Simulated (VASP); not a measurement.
# CdSe (Imm2) in VASP: a series of runs

The runs below take CdSe through relaxation of the atoms, with PBEsol.

Program: VASP 6.6.1. These are calculated values, not measurements. Logs are shortened: lines on timing, memory, paths and dates and some standing lists are left out, and cuts for length are marked.

### 1 The cell of the first run

Symmetry: Imm2, No. 44, orthorhombic system. The conventional cell has a = 4.258 Å, b = 4.327 Å, c = 6.021 Å, α = 90.00°, β = 90.00°, γ = 90.00°. Cd (site symmetry mm2) has 4 Se at 2.61 to 2.64 Å within 3.4 Å. Within 3.4 Å of Se (site symmetry mm2) lie 4 Cd at 2.61 to 2.64 Å.

### 2 Relaxation of the atoms, PBEsol (strained cell)

The input, INCAR:

```
PREC     = Accurate       # precision mode
ENCUT    = 450            # plane-wave cutoff, eV
EDIFF    = 1E-7           # SCF threshold, eV
ISMEAR   = 0              # smearing method
SIGMA    = 0.02           # smearing width, eV
LREAL    = False          # projectors in reciprocal space
LASPH    = True           # aspherical terms in the spheres
NELM     = 120            # most SCF steps
ALGO     = Normal         # electronic algorithm
ISIF     = 2              # what is computed and relaxed
LWAVE    = False          # write WAVECAR
LCHARG   = False          # write CHGCAR
GGA      = PS             # functional
IBRION   = 2              # ionic algorithm
NSW      = 60             # ionic steps
EDIFFG   = -0.002         # ionic threshold
GGA_COMPAT= False        
NELMIN   = 4
```

The input, KPOINTS:

```
Automatic mesh
0
Gamma
  8 8 8
```

The input, POSCAR:

```
CdSe
1.0
    0.0243285853      3.0349910100      3.0106624247
    3.0349910100      0.0243285853      3.0106624247
    3.0593195952      3.0593195952      0.0000000000
Cd Se
1 1
Direct
    0.0000000000      0.0000000000      0.0000000000
    0.2500000000      0.2500000000      0.2500000000
```

Potentials or basis: VASP PAW PBE potentials, release 64 (Cd, Se).

Run with:

```
cat potpaw_PBE.64/Cd/POTCAR potpaw_PBE.64/Se/POTCAR > POTCAR
mpirun -np 1 vasp_std > vasp.out
```

OUTCAR:

```text
PREC = Accurate
   ENCUT = 450
   EDIFF = 1E-7
   ISMEAR = 0
   LREAL = False
   LASPH = True
   NELM = 120
   ISIF = 2
   GGA = PS
   IBRION = 2
   NSW = 60
   EDIFFG = -0.002
   NELMIN = 4

 ion  position               nearest neighbor table
   1  0.000  0.000  0.000-   2 2.61   2 2.61   2 2.64   2 2.64
   2  0.250  0.250  0.250-   1 2.61   1 2.61   1 2.64   1 2.64

  LATTYP: Found a body centered orthorhombic cell.
 ALAT       =     4.2577196327
 B/A-ratio  =     1.0161616162
 C/A-ratio  =     1.4142135624

  Lattice vectors:

 A1 = (   3.0349910099,   0.0243285852,  -3.0106624247)
 A2 = (  -3.0349910100,  -0.0243285853,  -3.0106624247)
 A3 = (   0.0243285853,   3.0349910100,   3.0106624247)

Analysis of symmetry for initial positions (statically):
=====================================================================
 Subroutine PRICEL returns:
 Original cell was already a primitive cell.

 Routine SETGRP: Setting up the symmetry group for a
 body centered orthorhombic supercell.

 Subroutine GETGRP returns: Found  4 space group operations
 (whereof  4 operations were pure point group operations)
 out of a pool of  8 trial point group operations.

The static configuration has the point symmetry C_2v.

Analysis of symmetry for dynamics (positions and initial velocities):
=====================================================================
 Subroutine PRICEL returns:
 Original cell was already a primitive cell.

 Routine SETGRP: Setting up the symmetry group for a
 body centered orthorhombic supercell.

 Subroutine GETGRP returns: Found  4 space group operations
 (whereof  4 operations were pure point group operations)
 out of a pool of  8 trial point group operations.

The dynamic configuration has the point symmetry C_2v.

 Subroutine INISYM returns: Found  4 space group operations
 (whereof  4 operations are pure point group operations),
 and found     1 'primitive' translations

----------------------------------------------------------------------------------------

                                     Primitive cell

  volume of cell :      55.4599

  direct lattice vectors                    reciprocal lattice vectors
     0.024328585  3.034991010  3.010662425    -0.166076408  0.166076408  0.166076408
     3.034991010  0.024328585  3.010662425     0.166076408 -0.166076408  0.166076408
     3.059319595  3.059319595  0.000000000     0.163435033  0.163435033 -0.166076408

  length of vectors
     4.275026380  4.275026380  4.326531263     0.287652776  0.287652776  0.284610951

  position of ions in fractional coordinates (direct lattice)
     0.000000000  0.000000000  0.000000000
     0.250000000  0.250000000  0.250000000

  ion indices of the primitive-cell ions
   primitive index   ion index
                 1           1
                 2           2

----------------------------------------------------------------------------------------

 KPOINTS: Automatic mesh

Automatic generation of k-mesh.
 Grid dimensions read from file:
 generate k-points for:    8    8    8

 Generating k-lattice:

  Cartesian coordinates                     Fractional coordinates (reciprocal lattice)
    -0.020759551  0.020759551  0.020759551     0.125000000  0.000000000  0.000000000
     0.020759551 -0.020759551  0.020759551     0.000000000  0.125000000  0.000000000
     0.020429379  0.020429379 -0.020759551     0.000000000  0.000000000  0.125000000

  Length of vectors
     0.035956597  0.035956597  0.035576369

  Shift w.r.t. Gamma in fractional coordinates (k-lattice)
     0.000000000  0.000000000  0.000000000

 Subroutine IBZKPT returns following result:
 ===========================================

 Found     95 irreducible k-points:

 Following reciprocal coordinates:
            Coordinates               Weight
  0.000000  0.000000  0.000000      1.000000
  0.125000  0.000000  0.000000      4.000000
  0.250000  0.000000  0.000000      4.000000
  0.375000 -0.000000  0.000000      4.000000
  0.500000  0.000000  0.000000      2.000000
  0.125000  0.125000  0.000000      2.000000
[... 16 lines left out ...]
  0.125000  0.000000  0.125000      4.000000
  0.250000  0.000000  0.125000      8.000000
 [... further k-points ...]
   k-points           NKPTS =     95   k-points in BZ     NKDIM =     95   number of bands    NBANDS=     13
   number of dos      NEDOS =    301   number of ions     NIONS =      2
   total plane-waves  NPLWV =  27000
   dimension x,y,z NGX =    30 NGY =   30 NGZ =   30
   dimension x,y,z NGXF=    60 NGYF=   60 NGZF=   60
   ions per type =               1   1
   NGX,Y,Z   is equivalent  to a cutoff of  11.67, 11.67, 11.53 a.u.
   NGXF,Y,Z  is equivalent  to a cutoff of  23.33, 23.33, 23.05 a.u.
 SYSTEM =  unknown system
   PREC   = accura    normal or accurate (medium, high low for compatibility)
   ISTART =      0    job   : 0-new  1-cont  2-samecut
   ICHARG =      2    charge: 1-file 2-atom 10-const
   ISPIN  =      1    spin polarized calculation?
   LNONCOLLINEAR =      F non collinear calculations
   LSORBIT =      F    spin-orbit coupling
   LASPH  =      T    aspherical Exc in radial PAW
   ENCUT  =  450.0 eV  33.07 Ry    5.75 a.u.   7.39  7.39  7.48*2*pi/ulx,y,z
   NELM   =    120;   NELMIN=  4; NELMDL= -5     # of ELM steps
   EDIFF  = 0.1E-06   stopping-criterion for ELM
   LREAL  =      F    real-space projection
   EDIFFG = -.2E-02   stopping-criterion for IOM
   NSW    =     60    number of steps for IOM
   IBRION =      2    ionic relax: 0-MD 1-quasi-New 2-CG
   NFREE  =      1    steps in history (QN), initial steepest desc. (CG)
   ISIF   =      2    stress and relaxation
   ISYM   =      2    0-nonsym 1-usesym 2-fastsym
   POTIM  = 0.5000    time-step for ionic-motion
   TEBEG  =    0.0;   TEEND  =   0.0 temperature during run
   PSTRESS=    0.0 pullay stress
   NELECT =      18.0000    total number of electrons
   NUPDOWN=      -1.0000    fix difference up-down
   EMIN   =  10.00;   EMAX   =-10.00  energy-range for DOS
   EFERMI =   0.00;   METHOD = LEGACY
   ISMEAR =     0;   SIGMA  =   0.02  broadening in eV -4-tet -1-fermi 0-gaus
   EFERMI_NEDOS =   21; number of points for ismear=-14 and -15
   IALGO  =     38    algorithm
   IMIX   =      4    mixing-type and parameters
     AMIX     =   0.40;   BMIX     =  1.00
     AMIX_MAG =   1.60;   BMIX_MAG =  1.00
  volume/ion in A,a.u.               =      27.73       187.13
  Fermi-wavevector in a.u.,A,eV,Ry     =   1.125052  2.126040 17.221472  1.265742
  Thomas-Fermi vector in A             =   2.261727
   LORBIT       =      0    0 simple, 1 ext, 2 COOP (PROOUT), +10 PAW based schemes
   GGA     = PS    functional components
   LHFCALC =     F    Hartree Fock is set to
   AEXX    =    0.0000 exact exchange contribution
   IVDW    =     0    specifies the selected vdW correction
   LEPSILON=     F    determine dielectric tensor
   LRPA    =     F    only Hartree local field effects (RPA)
 conjugate gradient relaxation of ions
 non-spin polarized calculation
 Gauss-broadening in eV      SIGMA  =   0.02
  energy-cutoff  :      450.00
  volume of cell :       55.46
 maximum number of plane-waves:      1243
 NGX is ok and might be reduce to    30

--------------------------------------- Ionic step        1  -------------------------------------------

 number of electron      18.0000009 magnetization

 Free energy of the ion-electron system (eV)
  ---------------------------------------------------
  ext. energy  EPLUGINS =         0.00000000
  ---------------------------------------------------
  free energy    TOTEN  =        -6.17070742 eV

  energy without entropy =       -6.17070742  energy(sigma->0) =       -6.17070742

------------------------ aborting loop because EDIFF is reached ----------------------------------------

  FORCE on cell =-STRESS in cart. coord.  units (eV):
  Direction    XX          YY          ZZ          XY          YZ          ZX
  --------------------------------------------------------------------------------------
  -------------------------------------------------------------------------------------
  Total        0.3320794      0.3320794      0.3764682     -0.2707477      0.0000000      0.0000000
  in kB        9.5934228      9.5934228     10.8757674     -7.8216143      0.0000000      0.0000000
  external PRESSURE =      10.0208710 kB  Pullay stress =       0.0000000 kB
[... 57 lines left out ...]
  energy  without entropy=       -6.1715939952  energy(sigma->0) =       -6.17159400

--------------------------------------- Ionic step        3  -------------------------------------------

 number of electron      18.0000007 magnetization

 Free energy of the ion-electron system (eV)
  ---------------------------------------------------
  ext. energy  EPLUGINS =         0.00000000
  ---------------------------------------------------
  free energy    TOTEN  =        -6.17189864 eV

  energy without entropy =       -6.17189864  energy(sigma->0) =       -6.17189864

 E-fermi :   1.1099     XC(G=0):  -9.1646

 val. band max:        0.9549171890   @ k =   0.0000   0.0000   0.0000
 cond. band min:       1.4356538069   @ k =   0.0000   0.0000   0.0000
 fundamental gap:      0.4807366179
 Fermi energy:         1.1099299711

 k-point     1 :       0.0000    0.0000    0.0000
  band No.  band energies     occupation
      1     -11.7785      2.00000
      2      -7.0427      2.00000
      3      -7.0349      2.00000
      4      -7.0336      2.00000
      5      -6.6416      2.00000
      6      -6.6392      2.00000
      7       0.8821      2.00000
      8       0.9414      2.00000
      9       0.9549      2.00000
     10       1.4357      0.00000
     11       6.6935      0.00000
     12       6.7828      0.00000
     13       6.8720      0.00000
[... 353 lines left out ...]
 k-point    24 :       0.2500    0.0000    0.1250
  band No.  band energies     occupation
      1     -11.5911      2.00000
      2      -6.9791      2.00000
      3      -6.9581      2.00000
      4      -6.8735      2.00000
      5      -6.6558      2.00000
      6      -6.6219      2.00000
      7      -1.4437      2.00000
      8       0.2223      2.00000
      9       0.2831      2.00000
     10       3.5861      0.00000
     11       5.8541      0.00000
     12       7.5244      0.00000
     13       7.7662      0.00000

 [... further k-points ...]

------------------------ aborting loop because EDIFF is reached ----------------------------------------

  FORCE on cell =-STRESS in cart. coord.  units (eV):
  Direction    XX          YY          ZZ          XY          YZ          ZX
  --------------------------------------------------------------------------------------
  -------------------------------------------------------------------------------------
  Total        0.3238398      0.3238398      0.3687381     -0.1221987      0.0000000      0.0000000
  in kB        9.3553885      9.3553885     10.6524543     -3.5301916      0.0000000      0.0000000
  external PRESSURE =       9.7877437 kB  Pullay stress =       0.0000000 kB
[... 17 lines left out ...]
  FREE ENERGIE OF THE ION-ELECTRON SYSTEM (eV)
  ---------------------------------------------------
  free  energy   TOTEN  =        -6.1718986409 eV

  energy  without entropy=       -6.1718986409  energy(sigma->0) =       -6.17189864

 reached required accuracy - stopping structural energy minimisation
```

It took 2.5 min on 1 thread of Intel Xeon 8259CL, shared host; peak memory 0.21 GiB.

What came out:

```yaml
Free_energy: -6.1719 eV
Energy_gained_by_relaxing: 0.6 meV/atom
Ionic_steps: 3
Pressure_after_relaxing: 1.0 GPa
Band_gap_on_the_k_mesh: 0.48 eV
```

Stress tensor (GPa, compression positive):
```
 0.94 -0.35  0.00
-0.35  0.94  0.00
 0.00  0.00  1.07
```

The path:
```csv
step,energy change (eV),largest force (eV/Å),pressure (GPa)
1,0.0000,0.1105,1.00
2,-0.0009,0.0558,0.99
3,-0.0012,0.0002,0.98
```

Final structure:
```
CELL_PARAMETERS angstrom
0.02433 3.03499 3.01066
3.03499 0.02433 3.01066
3.05932 3.05932 0.00000
ATOMIC_POSITIONS crystal
Cd 0.00179 0.00179 0.99821
Se 0.24821 0.24821 0.25179
```

Levels at points of the mesh, in eV from the valence-band top:
```csv
k point,band 5,band 6,band 7,band 8,band 9,band 10,band 11,band 12,band 13
"(0.00, 0.00, 0.00)",-7.60,-7.59,-0.07,-0.01,0.00,0.48,5.74,5.83,5.92
"(0.50, 0.00, 0.00)",-7.57,-7.28,-4.54,-0.87,-0.78,2.22,6.26,6.33,7.31
"(0.50, 0.50, 0.00)",-7.53,-7.22,-4.19,-2.05,-1.91,2.90,3.63,9.07,10.18
"(0.00, 0.00, 0.50)",-7.57,-7.30,-4.58,-0.80,-0.78,2.33,6.36,6.40,7.27
"(0.50, 0.00, 0.50)",-7.53,-7.23,-4.24,-1.95,-1.94,2.95,3.68,8.98,10.15
```

Caveat: the cell differs from its parent crystal (strained cell); semilocal functionals underestimate gaps, and a narrow one can read as zero; the PAW data sets were made with another functional, which shifts forces and pressure a little.

### 3 Relaxation of the atoms, PBEsol (strained cell)

The input, INCAR:

```
  PREC = Accurate
  ENCUT = 450
  EDIFF = 1E-7
  ISMEAR = 0
  SIGMA = 0.02
  LREAL = F
  LASPH = T
  NELM = 120
  ALGO = Normal
  ISIF = 2
  LWAVE = F
  LCHARG = F
  GGA = PS
  IBRION = 2
  NSW = 60
  EDIFFG = -0.002
  GGA_COMPAT = F
  NELMIN = 4
```

The input, KPOINTS:

```
regular mesh
0
Gamma
  8 8 8
```

The input, POSCAR:

```
CdSe
1.0
    0.0278161420      3.0384785667      3.0106624247
    3.0384785667      0.0278161420      3.0106624247
    3.0662947087      3.0662947087      0.0000000000
Cd Se
1 1
Direct
    0.0017663207      0.0017663207     -0.0017663207
    0.2482336793      0.2482336793      0.2517663207
```

Potentials or basis: VASP PAW PBE potentials, release 64 (Cd, Se).

Run with:

```
cat potpaw_PBE.64/Cd/POTCAR potpaw_PBE.64/Se/POTCAR > POTCAR
mpirun -np 1 vasp_std > vasp.out
```

It took 2.5 min on 1 thread of Intel Xeon 8259CL, shared host; peak memory 0.21 GiB.

It converged, with:

| Property | Result |
| --- | --- |
| Free energy | -6.1724 eV |
| Energy gained by relaxing | 0.0 meV/atom |
| Ionic steps | 3 |
| Pressure after relaxing | 0.8 GPa |
| Band gap on the k mesh | 0.47 eV |

Stress tensor (GPa, compression positive):
```
 0.80 -0.40  0.00
-0.40  0.80  0.00
 0.00  0.00  0.95
```

Final structure:
```
CELL_PARAMETERS angstrom
0.02782 3.03848 3.01066
3.03848 0.02782 3.01066
3.06629 3.06629 0.00000
ATOMIC_POSITIONS crystal
Cd 0.00204 0.00204 0.99796
Se 0.24796 0.24796 0.25204
```

Levels at points of the mesh, in eV from the valence-band top:
```csv
k point,band 6,band 7,band 8,band 9,band 10,band 11,band 12,band 13
"(0.00, 0.00, 0.00)",-7.59,-0.08,-0.02,0.00,0.47,5.72,5.83,5.93
"(0.50, 0.00, 0.00)",-7.28,-4.53,-0.88,-0.78,2.21,6.25,6.32,7.30
"(0.50, 0.50, 0.00)",-7.22,-4.18,-2.06,-1.90,2.90,3.63,9.06,10.16
"(0.00, 0.00, 0.50)",-7.30,-4.58,-0.80,-0.77,2.33,6.35,6.41,7.26
"(0.50, 0.00, 0.50)",-7.23,-4.23,-1.95,-1.93,2.95,3.68,8.95,10.14
```

Caveat: the cell differs from its parent crystal (strained cell); semilocal functionals underestimate gaps, and a narrow one can read as zero; the PAW data sets were made with another functional, which shifts forces and pressure a little.
